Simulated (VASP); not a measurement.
Be3Mo:

```
Be Mo
1.0
     0.00000    2.77660    2.77660
     2.77660    0.00000    2.77660
     2.77660    2.77660    0.00000
Be Mo
3 1
Direct
  0.50000 0.50000 0.50000
  0.25000 0.25000 0.25000
  0.75000 0.75000 0.75000
  0.00000 0.00000 0.00000
```

| Property | Result |
| --- | --- |
| Program | VASP 6.6.1 |
| Task | relaxation of cell and atoms |
| Functional | PBE |
| Potentials or basis | VASP PAW PBE potentials, release 64 (Be, Mo_sv) |
| Cutoff | 600 eV |
| k mesh | 6 × 6 × 6 |
| Occupations | gaussian, width 0.1 eV |
| Spin | no spin polarisation |

At the start: pressure -7.0 GPa; volume 10.70 Å³/atom.

Where does the relaxation end?

Over 3 steps the energy falls by 12.0 meV/atom and the volume is 10.17 Å³/atom (-5.0 %); space group Fm-3m (No. 225, to 0.1 Å) before and after.

Step by step:
| step | energy change (eV) | largest force (eV/Å) | pressure (GPa) | volume (Å³) |
| --- | --- | --- | --- | --- |
| 1 | 0.0000 | 0.0000 | -6.98 | 42.81 |
| 2 | -0.0423 | 0.0000 | 2.70 | 39.99 |
| 3 | -0.0481 | 0.0000 | 0.00 | 40.69 |

Final structure:
```cif
data_structure
_symmetry_space_group_name_H-M 'P 1'
_symmetry_Int_Tables_number 1
_cell_length_a 3.8606
_cell_length_b 3.8606
_cell_length_c 3.8606
_cell_angle_alpha 60.000
_cell_angle_beta 60.000
_cell_angle_gamma 60.000
_cell_volume 40.69
loop_
_atom_site_label
_atom_site_type_symbol
_atom_site_fract_x
_atom_site_fract_y
_atom_site_fract_z
_atom_site_occupancy
Be1 Be 0.50000 0.50000 0.50000 1
Be2 Be 0.25000 0.25000 0.25000 1
Be3 Be 0.75000 0.75000 0.75000 1
Mo1 Mo 0.00000 0.00000 0.00000 1
```

Run time: the PBE cell relaxation behind this (4 atoms in its input) took 37 s of wall time on one MPI rank of Intel Xeon (Emerald Rapids). Command: `mpirun -np 1 vasp_std > vasp.out`. The host was shared with other jobs.
